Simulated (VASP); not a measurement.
# Al16BN14 (a cell with a defect) in VASP: single point with LDA

Aim: the single point of Al16BN14 (a cell with a defect) with LDA.

Program: VASP 6.6.1. These are calculated values, not measurements. Logs are shortened: lines on timing, memory, paths and dates and some standing lists are left out, and cuts for length are marked.

### Step 1. The cell of the first run

The cell holds a defect, 31 atoms: a = 6.260 Å, b = 6.260 Å, c = 10.035 Å, α = 90.00°, β = 90.00°, γ = 120.00°.

### Step 2. Single point, LDA

Contents of INCAR:

```
SYSTEM = Al16BN14
ALGO = Normal
EDIFF = 1E-6
ENCUT = 520
GGA_COMPAT = .FALSE.
ISIF = 2
ISMEAR = -1
LASPH = .TRUE.
LCHARG = .TRUE.
LELF = .TRUE.
LREAL = Auto
LVHAR = .TRUE.
LWAVE = .FALSE.
NBANDS = 82
NELECT = 122.0
NELM = 120
PREC = Accurate
SIGMA = 0.01
```

Contents of KPOINTS:

```
Automatic mesh
0
Gamma
  1 1 1
  0.25 0.25 0.25
```

Contents of POSCAR:

```
Al16BN14
1.0
    6.2595139128      0.0000000578      0.0000000000
   -3.1297570064      5.4208980350      0.0000000000
    0.0000000000      0.0000000000     10.0348065929
Al N B
16 14 1
Direct
    0.3151036956      0.1485255261      0.2520868247
    0.1709059348      0.3339666972      0.4972835375
    0.3377781934      0.1711065792      0.7516275334
    0.1621724766      0.3337661652      1.0027069319
    0.3160010956      0.6690850004      0.2548002460
    0.1866173769      0.8441363787      0.5058660806
    0.3380902066      0.6674929413      0.7512803358
    0.1710281501      0.8383121047      1.0020976770
    0.8182892638      0.1630998286      0.2550103158
    0.6777906368      0.3417851570      0.5006755319
    0.8371894823      0.1685129108      0.7499732582
    0.6625091331      0.3310816469      0.9979995028
    0.7790671903      0.6399131505      0.2503339315
    0.6781878541      0.8367272181      0.4999536116
    0.8418381899      0.6705905611      0.7429871331
    0.6644214708      0.8351531438      0.9968956501
    0.3438527465      0.1737929088      0.4392786816
    0.1535924917      0.3288302023      0.1918606274
    0.3280375942      0.1709015514      0.9410876112
    0.1719687975      0.3344557362      0.6900204002
    0.3438525294      0.6736134000      0.4421190651
    0.3293957223      0.6658793660      0.9409789840
    0.1827790650      0.8404497777      0.6984508606
    0.8337266707      0.1685595070      0.4425941702
    0.6427534296      0.3151790282      0.1838329516
    0.8325594018      0.1696243293      0.9395174255
    0.6697679073      0.3309344433      0.6964335396
    0.6475748206      0.8322680905      0.1828144694
    0.8347360559      0.6694261709      0.9427748419
    0.6706227281      0.8351613813      0.6959071617
    0.8592237365      0.6807147089      0.4347197548
```

Potentials or basis: VASP PAW LDA potentials, release 64 (Al, N, B).

Started as:

```
> cat potpaw_LDA.64/Al/POTCAR potpaw_LDA.64/N/POTCAR potpaw_LDA.64/B/POTCAR > POTCAR
> mpirun -np 1 vasp_std > vasp.out
```

OUTCAR:

```text
SYSTEM = Al16BN14
   EDIFF = 1E-6
   ENCUT = 520
   ISIF = 2
   ISMEAR = -1
   LASPH = .TRUE.
   LREAL = Auto
   NELECT = 122.0
   NELM = 120
   PREC = Accurate

 ion  position               nearest neighbor table
   1  0.315  0.149  0.252-  17 1.89  25 1.90  18 1.95  13 2.99   5 3.00   8 3.02   6 3.04   2 3.04
                             4 3.10   9 3.11   9 3.16  12 3.17  10 3.18   5 3.26  13 3.27
   2  0.171  0.334  0.497-  17 1.90  24 1.91  21 1.92  20 1.93   5 3.04   1 3.04   9 3.09  14 3.10
                            10 3.11  11 3.11   3 3.12   6 3.12   7 3.12   6 3.15  10 3.15  14 3.16
   3  0.338  0.171  0.752-  23 1.87  27 1.88  20 1.89  19 1.90  12 3.04   6 3.04   8 3.09   7 3.11
                             2 3.12   4 3.12  15 3.12  10 3.12  11 3.13  11 3.13  15 3.14   7 3.15
   4  0.162  0.334  0.003-  19 1.89  26 1.90  18 1.90  22 1.90  11 3.09   1 3.10   7 3.11   5 3.12
                             3 3.12  16 3.12  12 3.12   8 3.13   8 3.13  12 3.14  16 3.14   9 3.14
   5  0.316  0.669  0.255-  21 1.89  28 1.94  18 1.95  13 2.99   1 3.00   6 3.02   2 3.04   8 3.06
                             4 3.12   9 3.12   9 3.14  14 3.15  16 3.20   1 3.26  13 3.27
   6  0.187  0.844  0.506-  21 1.89  17 1.91  31 1.91  23 1.93   5 3.02  15 3.03   3 3.04   1 3.04
                             7 3.04  10 3.10  14 3.10   2 3.12   2 3.15  14 3.16  10 3.17
   7  0.338  0.667  0.751-  23 1.86  30 1.89  22 1.90  20 1.91  16 3.03   6 3.04   4 3.11   3 3.11
                             8 3.11  15 3.12  14 3.12   2 3.12  11 3.13  11 3.13  15 3.14   3 3.15
   8  0.171  0.838  0.002-  22 1.90  19 1.90  29 1.92   1 3.02   5 3.06  12 3.08   3 3.09  16 3.10
                             7 3.11   4 3.13   4 3.13  15 3.15  16 3.16  12 3.18  13 3.27
   9  0.818  0.163  0.255-  24 1.88  25 1.92  18 1.92  28 1.93  10 3.01  14 3.03   2 3.09   1 3.11
                            13 3.11   5 3.12  12 3.12   5 3.14  16 3.14   4 3.14   1 3.16  13 3.16
  10  0.678  0.342  0.501-  24 1.88  17 1.91  31 1.95  27 1.97  13 3.00   9 3.01  15 3.01  11 3.08
                             6 3.10  14 3.10   2 3.11   3 3.12   2 3.15  14 3.16   6 3.17   1 3.18
  11  0.837  0.169  0.750-  27 1.87  30 1.89  26 1.90  20 1.91  16 3.07  10 3.08  14 3.09   4 3.09
                            12 3.09   2 3.11   3 3.13  15 3.13   7 3.13   7 3.13  15 3.13   3 3.13
  12  0.663  0.331  0.998-  25 1.87  26 1.89  19 1.90  29 1.92   3 3.04  13 3.04   8 3.08  11 3.09
                            16 3.11   4 3.12   9 3.12   4 3.14  16 3.15  15 3.15   1 3.17   8 3.18
  13  0.779  0.640  0.250-  25 1.89  28 1.89  31 1.90   1 2.99   5 2.99  14 2.99  10 3.00  12 3.04
                            16 3.06   9 3.11   9 3.16   1 3.27   5 3.27   8 3.27
  14  0.678  0.837  0.500-  24 1.89  21 1.90  31 1.94  30 1.97  13 2.99  15 3.02   9 3.03  11 3.09
                            10 3.10   2 3.10   6 3.10   7 3.12   5 3.15   6 3.16   2 3.16  10 3.16
  15  0.842  0.671  0.743-  30 1.88  27 1.90  23 1.90  29 2.01  10 3.01  14 3.02   6 3.03   7 3.12
                             3 3.12  11 3.13  11 3.13   3 3.14   7 3.14  16 3.15  12 3.15   8 3.15
  16  0.664  0.835  0.997-  28 1.87  22 1.90  29 1.90  26 1.90   7 3.03  13 3.06  11 3.07   8 3.10
                            12 3.11   4 3.12   4 3.14   9 3.14  12 3.15  15 3.15   8 3.16   5 3.20
  17  0.344  0.174  0.439-   1 1.89   2 1.90   6 1.91  10 1.91
  18  0.154  0.329  0.192-   4 1.90   9 1.92   1 1.95   5 1.95
  19  0.328  0.171  0.941-   4 1.89  12 1.90   3 1.90   8 1.90
  20  0.172  0.334  0.690-   3 1.89   7 1.91  11 1.91   2 1.93
  21  0.344  0.674  0.442-   5 1.89   6 1.89  14 1.90   2 1.92
  22  0.329  0.666  0.941-   8 1.90  16 1.90   4 1.90   7 1.90
[... 210 lines left out ...]
   GGA     = CA    functional components
   LHFCALC =     F    Hartree Fock is set to
   AEXX    =    0.0000 exact exchange contribution
   IVDW    =     0    specifies the selected vdW correction
   LEPSILON=     F    determine dielectric tensor
   LRPA    =     F    only Hartree local field effects (RPA)
 non-spin polarized calculation
  energy-cutoff  :      520.00
  volume of cell :      340.50
 maximum number of plane-waves:      9148
 NGX is ok and might be reduce to    48

 number of electron     121.9999999 magnetization

 Free energy of the ion-electron system (eV)
  ---------------------------------------------------
  ext. energy  EPLUGINS =         0.00000000
  ---------------------------------------------------
  free energy    TOTEN  =      -235.25440238 eV

  energy without entropy =     -235.25440238  energy(sigma->0) =     -235.25440238

 E-fermi :   7.7515     XC(G=0): -11.0965

 val. band max:        7.4854336593   @ k =   0.5000   0.2500   0.2500
 cond. band min:       8.8500159439   @ k =   0.2500   0.5000   0.2500
 fundamental gap:      1.3645822847
 Fermi energy:         7.7515277535

 k-point     1 :       0.2500    0.2500    0.2500
  band No.  band energies     occupation
      1      -8.9260      2.00000
      2      -8.3779      2.00000
      3      -8.3198      2.00000
      4      -8.1838      2.00000
      5      -7.8538      2.00000
      6      -7.7834      2.00000
[... 445 lines left out ...]
     72      12.2422      0.00000
     73      12.3304      0.00000
 [bands above 73 left out]

------------------------ aborting loop because EDIFF is reached ----------------------------------------

  FORCE on cell =-STRESS in cart. coord.  units (eV):
  Direction    XX          YY          ZZ          XY          YZ          ZX
  --------------------------------------------------------------------------------------
  -------------------------------------------------------------------------------------
  Total        4.3320069      0.4162679      5.2296887      0.9903265      1.4047866      2.9585032
  in kB       20.3835049      1.9586764     24.6073908      4.6598091      6.6099790     13.9207222
  external PRESSURE =      15.6498574 kB  Pullay stress =       0.0000000 kB

 VOLUME and BASIS-vectors are now :
 -----------------------------------------------------------------------------
  energy-cutoff  :      520.00
  volume of cell :      340.50
      direct lattice vectors                 reciprocal lattice vectors
     6.259513913  0.000000058  0.000000000     0.159756813  0.092235641  0.000000000
    -3.129757006  5.420898035  0.000000000    -0.000000002  0.184471279  0.000000000
     0.000000000  0.000000000 10.034806593     0.000000000  0.000000000  0.099653141

 POSITION                                       TOTAL-FORCE (eV/Angst)
 -----------------------------------------------------------------------------------
      1.50755      0.80514      2.52964        -0.178359      0.186590      0.154225
      0.02455      1.81040      4.99014        -0.214260      0.111252      0.008851
      1.57881      0.92755      7.54244         0.125979     -0.084565      0.019326
     -0.02949      1.80931      0.02716        -0.129812      0.096799      0.043547
     -0.11606      3.62704      2.55687         0.281045     -0.128401     -0.053692
     -1.47381      4.57598      5.07627        -0.046122      0.087654      0.044310
[... 23 lines left out ...]
      1.58392      4.52732      6.98329        -0.235104      0.145231      0.066549
      3.24785      3.69009      4.36233         0.028994     -0.145741      0.043177
 -----------------------------------------------------------------------------------
    total drift:                               -0.003692      0.000491      0.001616

  FREE ENERGIE OF THE ION-ELECTRON SYSTEM (eV)
  ---------------------------------------------------
  free  energy   TOTEN  =      -235.2544023828 eV

  energy  without entropy=     -235.2544023828  energy(sigma->0) =     -235.25440238
```

OSZICAR:

```text
N       E                     dE             d eps       ncg     rms          rms(c)
DAV:   1     0.485589880628E+03    0.48559E+03   -0.56401E+04   984   0.134E+03
DAV:   2    -0.223359205879E+03   -0.70895E+03   -0.68544E+03  1220   0.255E+02
DAV:   3    -0.274601400535E+03   -0.51242E+02   -0.50915E+02  1184   0.728E+01
DAV:   4    -0.275347002792E+03   -0.74560E+00   -0.74321E+00  1208   0.934E+00
DAV:   5    -0.275359777152E+03   -0.12774E-01   -0.12763E-01  1184   0.120E+00    0.332E+01
DAV:   6    -0.236444260124E+03    0.38916E+02   -0.16420E+02  1104   0.357E+01    0.121E+01
DAV:   7    -0.235717662817E+03    0.72660E+00   -0.55917E+00  1176   0.733E+00    0.720E+00
DAV:   8    -0.235303414265E+03    0.41425E+00   -0.67586E-01  1152   0.318E+00    0.180E+00
DAV:   9    -0.235256176955E+03    0.47237E-01   -0.88704E-02  1248   0.104E+00    0.591E-01
DAV:  10    -0.235254854978E+03    0.13220E-02   -0.12445E-02  1160   0.389E-01    0.265E-01
DAV:  11    -0.235254419665E+03    0.43531E-03   -0.20507E-03  1328   0.237E-01    0.108E-01
DAV:  12    -0.235254405819E+03    0.13846E-04   -0.78020E-04  1280   0.122E-01    0.346E-02
DAV:  13    -0.235254404424E+03    0.13951E-05   -0.26704E-04  1152   0.582E-02    0.180E-02
DAV:  14    -0.235254402570E+03    0.18539E-05   -0.21241E-05  1168   0.188E-02    0.110E-02
DAV:  15    -0.235254402383E+03    0.18722E-06   -0.67869E-06  1168   0.956E-03
   1 F= -.23525440E+03 E0= -.23525440E+03  d E =-.431681E-12
```

stdout:

```text
POSCAR found type information on POSCAR AlN B
 POSCAR found :  3 types and      31 ions
 scaLAPACK will be used
 LDA part: xc-table for (Slater(with rela. corr.)+CA(PZ))
 , standard interpolation
 POSCAR, INCAR and KPOINTS ok, starting setup
 FFT: planning ... GRIDC
 FFT: planning ... GRID_SOFT
 FFT: planning ... GRID
 WAVECAR not read
 entering main loop
 the old and the new charge density differ
 old charge density:   121.00000 new  122.00000
    0.332E+01
```

Run time: 5.7 min. Hardware: 1 thread of Intel Xeon 8481C, shared host; peak memory 0.4 GiB.

What came out:

| Item | Value |
| --- | --- |
| Free energy | -235.2544 eV |
| Largest force | 0.314 eV/Å |

Forces in eV/Å, atoms in the order of the input:
```
Al  -0.178  0.187  0.154
Al  -0.214  0.111  0.009
Al   0.126 -0.085  0.019
Al  -0.130  0.097  0.044
Al   0.281 -0.128 -0.054
Al  -0.046  0.088  0.044
Al   0.122 -0.026  0.003
Al  -0.114 -0.053 -0.213
Al   0.241 -0.135  0.055
Al  -0.095  0.008 -0.003
Al   0.098 -0.100  0.013
Al  -0.075  0.113 -0.092
Al  -0.077  0.087  0.081
Al  -0.126  0.091  0.079
Al   0.112 -0.069  0.023
Al  -0.114  0.032  0.057
N    0.188 -0.151  0.119
N    0.000  0.070  0.099
N    0.183 -0.062  0.022
N   -0.156  0.087 -0.003
N    0.103 -0.087 -0.143
N    0.133 -0.148  0.026
N   -0.166  0.099 -0.043
N    0.185 -0.031 -0.093
N    0.088  0.053 -0.248
N    0.144 -0.081  0.007
N   -0.194  0.100 -0.047
N   -0.251 -0.016  0.040
N    0.139 -0.048 -0.065
N   -0.235  0.145  0.067
B    0.029 -0.146  0.043
```

Levels at points of the mesh, in eV from the Fermi level:
| k point | band 57 | band 58 | band 59 | band 60 | band 61 | band 62 | band 63 | band 64 | band 65 | band 66 |
| --- | --- | --- | --- | --- | --- | --- | --- | --- | --- | --- |
| (0.25, 0.25, 0.25) | -2.79 | -2.06 | -0.97 | -0.72 | -0.29 | 1.23 | 1.64 | 2.43 | 3.13 | 3.72 |

Caveat: the k points lie up to 0.58 Å⁻¹ apart; the cell carries a net charge on a neutralising background, which shifts energy and pressure; the cell is charged against a uniform background, so pressure and absolute levels hang on convention.
